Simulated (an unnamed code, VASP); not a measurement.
## Na in VASP and in the unnamed code

File INCAR:

```
  ALGO = Normal
  EDIFF = 1E-8
  ENCUT = 520
  GGA = PE
  ISIF = 2
  ISMEAR = -1
  LASPH = True
  LCHARG = False
  LEFG = True
  LREAL = False
  LWAVE = False
  NBANDS = 14
  NELM = 60
  PREC = Accurate
  SIGMA = 0.05
```

File KPOINTS:

```
k-points
0
Gamma
  13 13 7
```

POSCAR

```
Na
1.0
    3.7670009976      0.0000000000      0.0000000000
   -1.8835004988      3.2623185600      0.0000000000
    0.0000000000      0.0000000000      6.1540000000
Na
2
Direct
    0.3333333333      0.6666666667      0.2500000000
    0.6666666667      0.3333333333      0.7500000000
```

Input for the unnamed code:

```yaml
crystal:
  lattice:
    - [3.7670009976, 0.0, 0.0]
    - [-1.8835004988, 3.26231856, 0.0]
    - [0.0, 0.0, 6.154]
  atoms:
    - { symbol: Na, position: [0.3333333333, 0.6666666667, 0.25] }
    - { symbol: Na, position: [0.6666666667, 0.3333333333, 0.75] }
kpoints:
  mp_grid: { grid: [13, 13, 7] }
  band_path:
    path:
      - [0.0, 0.0, 0.0]
      - [0.5, 0.0, 0.0]
      - [0.3333333333, 0.3333333333, 0.0]
      - [0.0, 0.0, 0.0]
      - [0.0, 0.0, 0.5]
      - [0.5, 0.0, 0.5]
      - [0.3333333333, 0.3333333333, 0.5]
      - [0.0, 0.0, 0.5]
      - [0.5, 0.0, 0.5]
    npoints: 8
scf:
  occupations: { method: fermi_dirac, width: 0.05 }
hamiltonian:
  xc: pbe
  pseudopotentials: { kind: all_electron, datasets: crystal }
output:
  forces: true
  stress: true
  eigenvalues: true
  efg: { contact_densities: true }
```

Alike in both runs: task electric field gradients; functional PBE; k mesh 13 × 13 × 7; occupations fermi-dirac, width 0.05 eV; no spin polarisation.

|  | VASP | unnamed code |
| --- | --- | --- |
| version | VASP 6.6.1 | unnamed code |
| potentials or method | VASP PAW PBE potentials, release 64 (Na_pv), cutoff 520 eV | all-electron PAW with datasets made for the crystal, scalar-relativistic |

```csv
,VASP,unnamed code,unnamed code less VASP
pressure (GPa),-0.1,-0.1,+0.01
"traceless stress, the component that is largest in VASP (GPa)",0.08,0.08,-0.001
size of Vzz on the site where it differs most (V/Å²),0.3,0.2,-0.01
```

The unnamed code ran all-electron here, and VASP with PAW potentials.

Time and hardware:

|  | VASP | unnamed code |
| --- | --- | --- |
| wall time | not given | 5.5 s |
| run on | 1 core | 1 thread |
| processor | virtual AMD Turin | Intel Xeon 6975P-C (Granite Rapids) |
| launch command | `mpirun -np 1 vasp_std > vasp.out` | `dft run input.yaml --threads 1 --pin off --max-ram 3072MiB --backend cpu --events-out ev --progress --plain --runs-dir out` |

Each time is that of a single run on a host shared with other jobs, which can slow it. A time includes anything else that the run computed. The unnamed code was a development build. These times show the scale of the cost.
